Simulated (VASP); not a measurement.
A run of VASP 6.6.1 is set up as follows.

Contents of INCAR:

```
SYSTEM = InP
  PREC = Accurate
  ENCUT = 500
  EDIFF = 1E-7
  ISMEAR = 0
  SIGMA = 0.01
  LREAL = .False.
  LASPH = .True.
  NELM = 120
  ALGO = Normal
  ISIF = 3
  LWAVE = .False.
  LCHARG = .False.
  GGA = CA
  IBRION = 2
  NSW = 80
  EDIFFG = -0.001
  PSTRESS = -10.0
  GGA_COMPAT = .False.
  NELMIN = 4
```

KPOINTS

```
Automatic mesh
0
Gamma
  10 10 10
  0 0 0
```

Contents of POSCAR:

```
InP
1.0
    0.0000000000      2.9135471699      2.9135471699
    2.9135471699      0.0000000000      2.9135471699
    2.9135471699      2.9135471699      0.0000000000
In P
1 1
Direct
    0.0000000000      0.0000000000      0.0000000000
    0.7500000000      0.7500000000      0.7500000000
```

Potentials or basis: VASP PAW LDA potentials, release 64 (In_d, P).

Run with:

```console
$ cat potpaw_LDA.64/In_d/POTCAR potpaw_LDA.64/P/POTCAR > POTCAR
$ mpirun -np 1 vasp_std > vasp.out
```

What does it give for the relaxed volume?

25.11 Å³/atom.

Estimate the space group after relaxing (to 0.1 Å).

F-43m (No. 216).

Final structure:
```xyz
2
Lattice="0.0000 2.9281 2.9281 2.9281 0.0000 2.9281 2.9281 2.9281 0.0000" Properties=species:S:1:pos:R:3 pbc="T T T"
In    0.0000    0.0000    0.0000
P     4.3922    4.3922    4.3922
```

Caveat: the cell is relaxed towards a set pressure, so the run minimises the enthalpy, not the energy.

The LDA cell relaxation behind this (2 atoms in its input) took 48 s of wall time on one MPI rank of Intel Xeon (Emerald Rapids). The host was shared with other jobs, which can slow a run.
